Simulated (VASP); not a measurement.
# Nb (Fm-3m) in VASP: single point with r2SCAN

Aim: the single point of Nb with r2SCAN.

Program: VASP 6.6.1. These are calculated values, not measurements. Logs are shortened: lines on timing, memory, paths and dates and some standing lists are left out, and cuts for length are marked.

## 1. The cell of the first run

The structure is cubic, space group Fm-3m (No. 225). The conventional cell has a = 4.213 Å, b = 4.213 Å, c = 4.213 Å, α = 90.00°, β = 90.00°, γ = 90.00°. Within 3.9 Å of Nb (site symmetry m-3m) lie 12 Nb at 2.98 Å.

This isn't the form of Nb at room conditions, which is bcc.

## 2. Single point, r2SCAN

The input, POSCAR:

```
Nb
1.0
    0.0000000000      2.1065263459      2.1065263459
    2.1065263459      0.0000000000      2.1065263459
    2.1065263459      2.1065263459      0.0000000000
Nb
1
Direct
    0.0000000000      0.0000000000      0.0000000000
```

The input, INCAR.step1:

```
  PREC = Accurate
  ENCUT = 550
  ISMEAR = 0
  SIGMA = 0.1
  LREAL = False
  LASPH = True
  NELM = 120
  NBANDS = 12
  GGA = PE
  ALGO = Normal
  EDIFF = 1E-5
  LWAVE = True
  LCHARG = False
  GGA_COMPAT = False
```

The input, INCAR.step2:

```
  PREC = Accurate
  ENCUT = 550
  EDIFF = 1E-6
  ISMEAR = 0
  SIGMA = 0.1
  LREAL = False
  LASPH = True
  NELM = 120
  ALGO = Normal
  ISIF = 2
  LWAVE = False
  LCHARG = True
  METAGGA = R2SCAN
  LMIXTAU = True
  LELF = True
  LVHAR = True
  NBANDS = 12
  ISTART = 1
  GGA_COMPAT = False
```

The input, KPOINTS:

```
Automatic mesh
0
Gamma
  18 18 18
```

Potentials or basis: VASP PAW PBE potentials, release 64 (Nb_sv).

Run with:

```console
$ cat potpaw_PBE.64/Nb_sv/POTCAR > POTCAR
$ cp INCAR.step1 INCAR
$ mpirun -np 1 vasp_std > vasp.out
$ cp INCAR.step2 INCAR
$ mpirun -np 1 vasp_std > vasp.out
```

OUTCAR:

```text
PREC = Accurate
   ENCUT = 550
   EDIFF = 1E-6
   ISMEAR = 0
   LREAL = False
   LASPH = True
   NELM = 120
   ISIF = 2
   METAGGA = R2SCAN
   ISTART = 1

 ion  position               nearest neighbor table
   1  0.000  0.000  0.000-

  LATTYP: Found a face centered cubic cell.
 ALAT       =     4.2130526918

  Lattice vectors:

 A1 = (   0.0000000000,   2.1065263459,   2.1065263459)
 A2 = (   2.1065263459,   0.0000000000,   2.1065263459)
 A3 = (   2.1065263459,   2.1065263459,   0.0000000000)

Analysis of symmetry for initial positions (statically):
=====================================================================
 Subroutine PRICEL returns:
 Original cell was already a primitive cell.

 Routine SETGRP: Setting up the symmetry group for a
 face centered cubic supercell.

 Subroutine GETGRP returns: Found 48 space group operations
 (whereof 48 operations were pure point group operations)
 out of a pool of 48 trial point group operations.

The static configuration has the point symmetry O_h .

Analysis of symmetry for dynamics (positions and initial velocities):
=====================================================================
 Subroutine PRICEL returns:
 Original cell was already a primitive cell.

 Routine SETGRP: Setting up the symmetry group for a
 face centered cubic supercell.

 Subroutine GETGRP returns: Found 48 space group operations
 (whereof 48 operations were pure point group operations)
 out of a pool of 48 trial point group operations.

The dynamic configuration has the point symmetry O_h .

 Subroutine INISYM returns: Found 48 space group operations
 (whereof 48 operations are pure point group operations),
 and found     1 'primitive' translations

----------------------------------------------------------------------------------------

                                     Primitive cell

  volume of cell :      18.6952

  direct lattice vectors                    reciprocal lattice vectors
     0.000000000  2.106526346  2.106526346    -0.237357582  0.237357582  0.237357582
     2.106526346  0.000000000  2.106526346     0.237357582 -0.237357582  0.237357582
     2.106526346  2.106526346  0.000000000     0.237357582  0.237357582 -0.237357582

  length of vectors
     2.979078128  2.979078128  2.979078128     0.411115392  0.411115392  0.411115392

  position of ions in fractional coordinates (direct lattice)
     0.000000000  0.000000000  0.000000000

  ion indices of the primitive-cell ions
   primitive index   ion index
                 1           1

----------------------------------------------------------------------------------------
[... 82 lines left out ...]
   NUPDOWN=      -1.0000    fix difference up-down
   EMIN   =  10.00;   EMAX   =-10.00  energy-range for DOS
   EFERMI =   0.00;   METHOD = LEGACY
   ISMEAR =     0;   SIGMA  =   0.10  broadening in eV -4-tet -1-fermi 0-gaus
   EFERMI_NEDOS =   21; number of points for ismear=-14 and -15
   IALGO  =     38    algorithm
   IMIX   =      4    mixing-type and parameters
     AMIX     =   0.40;   BMIX     =  1.00
     AMIX_MAG =   1.60;   BMIX_MAG =  1.00
  volume/ion in A,a.u.               =      18.70       126.16
  Fermi-wavevector in a.u.,A,eV,Ry     =   1.450371  2.740803 28.620883  2.103576
  Thomas-Fermi vector in A             =   2.567991
   LORBIT       =      0    0 simple, 1 ext, 2 COOP (PROOUT), +10 PAW based schemes
   METAGGA = R2SCAN    functional components
   LHFCALC =     F    Hartree Fock is set to
   AEXX    =    0.0000 exact exchange contribution
   IVDW    =     0    specifies the selected vdW correction
   LEPSILON=     F    determine dielectric tensor
   LRPA    =     F    only Hartree local field effects (RPA)
 non-spin polarized calculation
 Gauss-broadening in eV      SIGMA  =   0.10
  energy-cutoff  :      550.00
  volume of cell :       18.70
 maximum number of plane-waves:       568
   NGX = 11   NGY = 11   NGZ = 11

 number of electron      13.0000001 magnetization

 Free energy of the ion-electron system (eV)
  ---------------------------------------------------
  ext. energy  EPLUGINS =         0.00000000
  ---------------------------------------------------
  free energy    TOTEN  =       -24.51538405 eV

  energy without entropy =      -24.50927491  energy(sigma->0) =      -24.51232948

 E-fermi :  11.0190     XC(G=0): -13.4039

 val. band max:       11.0115915655   @ k =   0.5000   0.0000   0.0000
 cond. band min:      11.0257280817   @ k =  -0.3889   0.2222   0.1111
 fundamental gap:      0.0141365162
 Fermi energy:        11.0190193248

 k-point     1 :       0.0000    0.0000    0.0000
  band No.  band energies     occupation
      1     -45.6120      2.00000
      2     -20.2375      2.00000
      3     -20.2375      2.00000
      4     -20.2375      2.00000
      5       4.4021      2.00000
      6      11.1508      0.06235
      7      11.1508      0.06234
      8      11.1508      0.06234
      9      13.9888      0.00000
     10      13.9888      0.00000
     11      23.2609      0.00000
     12      28.5177      0.00000
[... 331 lines left out ...]
 k-point    24 :      -0.2222    0.0556    0.0000
  band No.  band energies     occupation
      1     -45.5075      2.00000
      2     -20.8671      2.00000
      3     -20.3586      2.00000
      4     -20.3019      2.00000
      5       6.3116      2.00000
      6      10.1432      2.00000
      7      11.5386      0.00000
      8      11.6686      0.00000
      9      13.5247      0.00000
     10      14.4108      0.00000
     11      24.2110      0.00000
     12      26.8026      0.00000

 [... further k-points ...]

------------------------ aborting loop because EDIFF is reached ----------------------------------------

  FORCE on cell =-STRESS in cart. coord.  units (eV):
  Direction    XX          YY          ZZ          XY          YZ          ZX
  --------------------------------------------------------------------------------------
  -------------------------------------------------------------------------------------
  Total       -0.0161629     -0.0161629     -0.0161629      0.0000000     -0.0000000      0.0000000
  in kB       -1.3851542     -1.3851542     -1.3851542      0.0000000     -0.0000000      0.0000000
  external PRESSURE =      -1.3851542 kB  Pullay stress =       0.0000000 kB

 VOLUME and BASIS-vectors are now :
 -----------------------------------------------------------------------------
  energy-cutoff  :      550.00
  volume of cell :       18.70
      direct lattice vectors                 reciprocal lattice vectors
     0.000000000  2.106526346  2.106526346    -0.237357582  0.237357582  0.237357582
     2.106526346  0.000000000  2.106526346     0.237357582 -0.237357582  0.237357582
     2.106526346  2.106526346  0.000000000     0.237357582  0.237357582 -0.237357582

 POSITION                                       TOTAL-FORCE (eV/Angst)
 -----------------------------------------------------------------------------------
      0.00000      0.00000      0.00000         0.000000      0.000000      0.000000
 -----------------------------------------------------------------------------------
    total drift:                                0.000000      0.000000      0.000000

  FREE ENERGIE OF THE ION-ELECTRON SYSTEM (eV)
  ---------------------------------------------------
  free  energy   TOTEN  =       -24.5153840503 eV

  energy  without entropy=      -24.5092749091  energy(sigma->0) =      -24.51232948
```

OUTCAR.step1:

```text
PREC = Accurate
   ENCUT = 550
   ISMEAR = 0
   LREAL = False
   LASPH = True
   NELM = 120
[... 574 lines left out ...]

 POSITION                                       TOTAL-FORCE (eV/Angst)
 -----------------------------------------------------------------------------------
      0.00000      0.00000      0.00000         0.000000      0.000000      0.000000
 -----------------------------------------------------------------------------------
    total drift:                               -0.000000      0.000000      0.000000

  FREE ENERGIE OF THE ION-ELECTRON SYSTEM (eV)
  ---------------------------------------------------
  free  energy   TOTEN  =        -9.8976211767 eV

  energy  without entropy=       -9.8909738443  energy(sigma->0) =       -9.89429751
```

OSZICAR.step1:

```text
N       E                     dE             d eps       ncg     rms          rms(c)
DAV:   1     0.121162960051E+03    0.12116E+03   -0.75280E+03  4696   0.112E+03
DAV:   2    -0.526661476928E+01   -0.12643E+03   -0.12205E+03  4992   0.396E+02
DAV:   3    -0.100076286030E+02   -0.47410E+01   -0.45091E+01  6636   0.677E+01
DAV:   4    -0.103472606604E+02   -0.33963E+00   -0.33732E+00  6672   0.165E+01
DAV:   5    -0.103603994963E+02   -0.13139E-01   -0.13122E-01  6756   0.262E+00    0.665E+00
DAV:   6    -0.994315505058E+01    0.41724E+00   -0.65847E-01  7452   0.102E+01    0.236E+00
DAV:   7    -0.989282423218E+01    0.50331E-01   -0.20314E-01  7684   0.561E+00    0.101E+00
DAV:   8    -0.989755143300E+01   -0.47272E-02   -0.13009E-02  5596   0.151E+00    0.468E-02
DAV:   9    -0.989760615075E+01   -0.54718E-04   -0.95389E-04  8036   0.331E-01    0.409E-02
DAV:  10    -0.989762533074E+01   -0.19180E-04   -0.16177E-05  4604   0.590E-02    0.160E-02
DAV:  11    -0.989762117666E+01    0.41541E-05   -0.61502E-06  3728   0.449E-02
   1 F= -.98976212E+01 E0= -.98942975E+01  d E =-.664733E-02
```

Run time: 2.2 min. Hardware: 1 thread of Intel Xeon 8481C, shared host; peak memory 0.18 GiB.

Results:

| Item | Value |
| --- | --- |
| Free energy | -24.5154 eV |
| Pressure | -0.1 GPa |
| Band gap on the k mesh | zero (an odd number of electrons rules out a gap without spin polarisation) |

Caveat: the PAW data sets were made with another functional, which shifts forces and pressure a little.
